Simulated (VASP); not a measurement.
# SiC (F-43m) in VASP: further runs, part 2 of 2

VASP 6.6.1. The steps go on from the part before.

## Step 4: Elastic constants, LDA

This run uses another cell than the first one, of 10.06 Å³/atom, 1.021 times its volume.

File INCAR:

```
SYSTEM = SiC
ALGO = Normal
EDIFF = 1E-8
ENCUT = 600
IBRION = 6
ISIF = 3
ISMEAR = 0
LASPH = .TRUE.
LCHARG = .FALSE.
LREAL = .FALSE.
LWAVE = .FALSE.
NELM = 80
NFREE = 2
NSW = 1
POTIM = 0.015
PREC = Accurate
SIGMA = 0.01
```

File KPOINTS:

```
k-points
0
G
  10 10 10
  0 0 0
```

File POSCAR:

```
SiC
1.0
    0.0000000000      2.1583779033      2.1583779033
    2.1583779033      0.0000000000      2.1583779033
    2.1583779033      2.1583779033      0.0000000000
Si C
1 1
Direct
    0.0000000000      0.0000000000      0.0000000000
    0.7500000000      0.7500000000      0.7500000000
```

Potentials or basis: VASP PAW LDA potentials, release 64 (Si, C).

Launch:

```console
cat potpaw_LDA.64/Si/POTCAR potpaw_LDA.64/C/POTCAR > POTCAR
mpirun -np 1 vasp_std > vasp.out
```

OUTCAR:

```text
SYSTEM = SiC
   EDIFF = 1E-8
   ENCUT = 600
   IBRION = 6
   ISIF = 3
   ISMEAR = 0
   LASPH = .TRUE.
   LREAL = .FALSE.
   NELM = 80
   NFREE = 2
   NSW = 1
   POTIM = 0.015
   PREC = Accurate

 ion  position               nearest neighbor table
   1  0.000  0.000  0.000-   2 1.87   2 1.87   2 1.87   2 1.87
   2  0.750  0.750  0.750-   1 1.87   1 1.87   1 1.87   1 1.87

  LATTYP: Found a face centered cubic cell.
 ALAT       =     4.3167558066

  Lattice vectors:

 A1 = (   0.0000000000,   2.1583779033,   2.1583779033)
 A2 = (   2.1583779033,   0.0000000000,   2.1583779033)
 A3 = (   2.1583779033,   2.1583779033,   0.0000000000)

Analysis of symmetry for initial positions (statically):
=====================================================================
 Subroutine PRICEL returns:
 Original cell was already a primitive cell.

 Routine SETGRP: Setting up the symmetry group for a
 face centered cubic supercell.

 Subroutine GETGRP returns: Found 24 space group operations
 (whereof 24 operations were pure point group operations)
 out of a pool of 48 trial point group operations.

The static configuration has the point symmetry T_d .

Analysis of symmetry for dynamics (positions and initial velocities):
[... 630 lines left out ...]
  -------------------------------------------------------------------------------------
  Total        0.2799293      0.2857560      0.2857560      0.0000000     -0.1381682      0.0000000
  in kB       22.3021383     22.7663519     22.7663519      0.0000000    -11.0079421      0.0000000
  external PRESSURE =      22.6116141 kB  Pullay stress =       0.0000000 kB
[... 17 lines left out ...]
  FREE ENERGIE OF THE ION-ELECTRON SYSTEM (eV)
  ---------------------------------------------------
  free  energy   TOTEN  =       -16.6408199223 eV

  energy  without entropy=      -16.6408199223  energy(sigma->0) =      -16.64081992

 INTERNAL STRAIN TENSORS FROM STRAINED CELLS
 ============================================

 INTERNAL STRAIN TENSOR FOR ION    1 for displacements in x,y,z  (eV/Angst):
          X           Y           Z          XY          YZ          ZX
  --------------------------------------------------------------------------------
  x    -0.00000    -0.00000    -0.00000     0.00000    -9.21490     0.00000
  y    -0.00000     0.00000    -0.00000     0.00000    -0.00000    -9.21444
  z    -0.00000    -0.00000     0.00000    -9.21428     0.00000    -0.00000

 INTERNAL STRAIN TENSORS FROM DISPLACED ATOMS
 ============================================

 INTERNAL STRAIN TENSOR FOR ION    1 for displacements in x,y,z  (eV/Angst):
          X           Y           Z          XY          YZ          ZX
  --------------------------------------------------------------------------------
  x    -0.00000    -0.00000    -0.00000     0.00000    -9.20915     0.00000
  y     0.00000    -0.00000     0.00000     0.00000     0.00000    -9.20915
  z    -0.00000    -0.00000    -0.00000    -9.20915     0.00000     0.00000

 INTERNAL STRAIN TENSOR FOR ION    2 for displacements in x,y,z  (eV/Angst):
          X           Y           Z          XY          YZ          ZX
  --------------------------------------------------------------------------------
  x    -0.00000     0.00000     0.00000     0.00000     9.20984     0.00000
  y     0.00000     0.00000     0.00000     0.00000     0.00000     9.20984
  z     0.00000     0.00000     0.00000     9.20984     0.00000     0.00000

 Eigenvectors and eigenvalues of the dynamical matrix
 ----------------------------------------------------

   1 f  =   24.142202 THz   151.689928 2PiTHz  805.297173 cm-1    99.844080 meV
             X         Y         Z           dx          dy          dz
      0.000000  0.000000  0.000000     0.547315   -0.000000   -0.000000
      3.237567  3.237567  3.237567    -0.836927   -0.000000   -0.000000
[... 21 lines left out ...]
   6 f/i=    0.000065 THz     0.000406 2PiTHz    0.002156 cm-1     0.000267 meV
             X         Y         Z           dx          dy          dz
      0.000000  0.000000  0.000000    -0.136633    0.571983    0.595494
      3.237567  3.237567  3.237567    -0.089352    0.374053    0.389428

--------------------------------------------------------------------------------------------------------

 ELASTIC MODULI CONTR FROM IONIC RELAXATION (kBar)
 Direction    XX          YY          ZZ          XY          YZ          ZX
 --------------------------------------------------------------------------------
 XX          -0.0000      0.0000      0.0000     -0.0000      0.0000      0.0000
 YY           0.0000     -0.0000      0.0000     -0.0000     -0.0000     -0.0000
 ZZ           0.0000      0.0000     -0.0000     -0.0000     -0.0000      0.0000
 XY          -0.0000     -0.0000     -0.0000   -336.7952      0.0000      0.0000
 YZ           0.0000     -0.0000     -0.0000      0.0000   -336.7952      0.0000
 ZX           0.0000     -0.0000      0.0000      0.0000      0.0000   -336.7952
 --------------------------------------------------------------------------------

 TOTAL ELASTIC MODULI (kBar)
 Direction    XX          YY          ZZ          XY          YZ          ZX
 --------------------------------------------------------------------------------
 XX        4083.4064   1479.6471   1479.6471     -0.0000     -0.0000      0.0000
 YY        1479.6471   4083.4064   1479.6471      0.0000     -0.0000      0.0000
 ZZ        1479.6471   1479.6471   4083.4064      0.0000     -0.0000     -0.0000
 XY          -0.0000      0.0000      0.0000   2566.1441      0.0000      0.0000
 YZ          -0.0000     -0.0000     -0.0000      0.0000   2566.1441      0.0000
 ZX           0.0000      0.0000     -0.0000      0.0000      0.0000   2566.1441
 --------------------------------------------------------------------------------
```

stdout:

```text
POSCAR found type information on POSCAR SiC
 POSCAR found :  2 types and       2 ions
 scaLAPACK will be used
 LDA part: xc-table for (Slater(with rela. corr.)+CA(PZ))
 , standard interpolation
 POSCAR, INCAR and KPOINTS ok, starting setup
 FFT: planning ... GRIDC
 FFT: planning ... GRID_SOFT
 FFT: planning ... GRID
 WAVECAR not read
 entering main loop
 Found     2 degrees of freedom:
 Adding 6 more for cell shape distortion
 Finite differences POTIM= 0.01500 DOF=   8
 bond charge predicted
 Finite differences progress:
 bond charge predicted
 Finite differences progress:
 bond charge predicted
 Finite differences progress:
 bond charge predicted
 Finite differences progress:
 bond charge predicted
 Finite differences progress:
 bond charge predicted
 Finite differences progress:
 bond charge predicted
 Finite differences progress:
 bond charge predicted
 Finite differences progress:
 bond charge predicted
 Finite differences progress:
 bond charge predicted
 Finite differences progress:
 bond charge predicted
 Finite differences progress:
 bond charge predicted
 Finite differences progress:
 bond charge predicted
 Finite differences progress:
 bond charge predicted
 Finite differences progress:
 bond charge predicted
 Finite differences progress:
 bond charge predicted
 Finite differences progress:
```

It took 3.5 min on 1 thread of Intel Xeon Platinum 8259CL at 2.50GHz (Skylake/Cascade Lake), shared host; peak memory 0.23 GiB.

Results:

| Item | Value |
| --- | --- |
| Elastic constants C11, C12, C44 | 411, 150, 257 GPa |
| Voigt bulk modulus | 237 GPa |
| Highest phonon frequency at Γ, LO-TO splitting left out | 805 cm⁻¹ |

Phonon frequencies in cm⁻¹ (negative: imaginary):
```tsv
q point	frequencies
(0.000, 0.000, 0.000)	0 0 0 805 805 805
```

Elastic tensor in Voigt notation (GPa, in the Cartesian axes of the cell as first typed):
```
411 150 150   0   0   0
150 411 150   0   0   0
150 150 411   0   0   0
  0   0   0 257   0   0
  0   0   0   0 257   0
  0   0   0   0   0 257
```

Clamped-ion elastic tensor (GPa):
```
411 150 150   0   0   0
150 411 150   0   0   0
150 150 411   0   0   0
  0   0   0 290   0   0
  0   0   0   0 290   0
  0   0   0   0   0 290
```

Pressure term: the cell is under a pressure of 2.2 GPa, the mean of the first three numbers on the first "in kB" line of OUTCAR. That line isn't among those quoted here. By the convention of its IBRION = 6 tables, VASP leaves the pressure out of the nine constants of the upper-left block (C11, C12, …, C33). The slopes of stress against strain, which give the moduli and decide stability, include it. So 2.2 GPa was added to those nine, and the others, such as C44, are unchanged. That makes C11 411 GPa in place of 408, and the Voigt bulk modulus 237 GPa in place of 235. The table in the OUTCAR excerpt is as VASP printed it.

Caveat: the cell is under stress, which shifts elastic constants.

## Step 5: Elastic constants, LDA

This run uses another cell than the first one, of 10.10 Å³/atom, 1.025 times its volume.

File INCAR:

```
SYSTEM = SiC
PREC = Accurate
ENCUT = 600
EDIFF = 1E-8
ISMEAR = 0
SIGMA = 0.01
LREAL = .False.
LASPH = .True.
NELM = 80
ALGO = Normal
ISIF = 3
LWAVE = .False.
LCHARG = .True.
IBRION = 6
NFREE = 2
POTIM = 0.015
NSW = 1
```

File KPOINTS:

```
Automatic mesh
0
Gamma
  10 10 10
  0 0 0
```

File POSCAR:

```
SiC
1.0
    0.0000000000      2.1614133338      2.1614133338
    2.1614133338      0.0000000000      2.1614133338
    2.1614133338      2.1614133338      0.0000000000
Si C
1 1
Direct
    0.0000000000      0.0000000000      0.0000000000
    0.7500000000      0.7500000000      0.7500000000
```

Launch:

```console
cat potpaw_LDA.64/Si/POTCAR potpaw_LDA.64/C/POTCAR > POTCAR
mpirun -np 1 vasp_std > vasp.out
```

Run time: 3 min. Hardware: 1 thread of Intel Xeon Platinum 8259CL at 2.50GHz (Skylake/Cascade Lake), shared host; peak memory 0.23 GiB.

The run converged. Its results:

```
Elastic constants C11, C12, C44                         : 407, 146, 255 GPa
Voigt bulk modulus                                      : 233 GPa
Highest phonon frequency at Γ, LO-TO splitting left out : 801 cm⁻¹
```

Phonon frequencies in cm⁻¹ (negative: imaginary):
| q point | frequencies |
| --- | --- |
| (0.000, 0.000, 0.000) | 0 0 0 801 801 801 |

Elastic tensor in Voigt notation (GPa, in the Cartesian axes of the cell as first typed):
```
407 146 146   0   0   0
146 407 146   0   0   0
146 146 407   0   0   0
  0   0   0 255   0   0
  0   0   0   0 255   0
  0   0   0   0   0 255
```

Clamped-ion elastic tensor (GPa):
```
407 146 146   0   0   0
146 407 146   0   0   0
146 146 407   0   0   0
  0   0   0 287   0   0
  0   0   0   0 287   0
  0   0   0   0   0 287
```

Pressure term: here the cell is under a pressure of 1.2 GPa, so 1.2 GPa was added to the nine constants of the upper-left block (C11, C12, …, C33). That makes C11 407 GPa in place of 405, and the Voigt bulk modulus 233 GPa in place of 232.

Caveat: the cell is under stress, which shifts elastic constants.

## Step 6: Elastic constants, LDA

This run uses another cell than the first one, of 10.14 Å³/atom, 1.029 times its volume.

File INCAR:

```
  PREC = Accurate
  ENCUT = 600
  EDIFF = 1E-8
  ISMEAR = 0
  SIGMA = 0.01
  LREAL = F
  LASPH = T
  NELM = 60
  ALGO = Normal
  ISIF = 3
  LWAVE = F
  LCHARG = T
  IBRION = 6
  NFREE = 2
  POTIM = 0.015
  NSW = 1
```

File KPOINTS:

```
regular mesh
0
Gamma
  10 10 10
```

File POSCAR:

```
SiC
1.0
    0.0000000000      2.1644887827      2.1644887827
    2.1644887827      0.0000000000      2.1644887827
    2.1644887827      2.1644887827      0.0000000000
Si C
1 1
Direct
    0.0000000000      0.0000000000      0.0000000000
    0.7500000000      0.7500000000      0.7500000000
```

Potentials or basis: VASP PAW LDA potentials, release 64 (Si, C).

Launch:

```console
cat potpaw_LDA.64/Si/POTCAR potpaw_LDA.64/C/POTCAR > POTCAR
mpirun -np 1 vasp_std > vasp.out
```

Run time: 3 min. Hardware: 1 thread of Intel Xeon Platinum 8259CL at 2.50GHz (Skylake/Cascade Lake), shared host; peak memory 0.24 GiB.

It converged, with:

* Elastic constants C11, C12, C44: 403, 143, 253 GPa
* Voigt bulk modulus: 229 GPa
* Highest phonon frequency at Γ, LO-TO splitting left out: 798 cm⁻¹

Phonon frequencies in cm⁻¹ (negative: imaginary):
```csv
q point,frequencies
"(0.000, 0.000, 0.000)",0 0 0 798 798 798
```

Elastic tensor in Voigt notation (GPa, in the Cartesian axes of the cell as first typed):
```
403 143 143   0   0   0
143 403 143   0   0   0
143 143 403   0   0   0
  0   0   0 253   0   0
  0   0   0   0 253   0
  0   0   0   0   0 253
```

Clamped-ion elastic tensor (GPa):
```
403 143 143   0   0   0
143 403 143   0   0   0
143 143 403   0   0   0
  0   0   0 284   0   0
  0   0   0   0 284   0
  0   0   0   0   0 284
```

Pressure term: here the cell is under a pressure of 0.25 GPa, so 0.25 GPa was added to the nine constants of the upper-left block (C11, C12, …, C33).
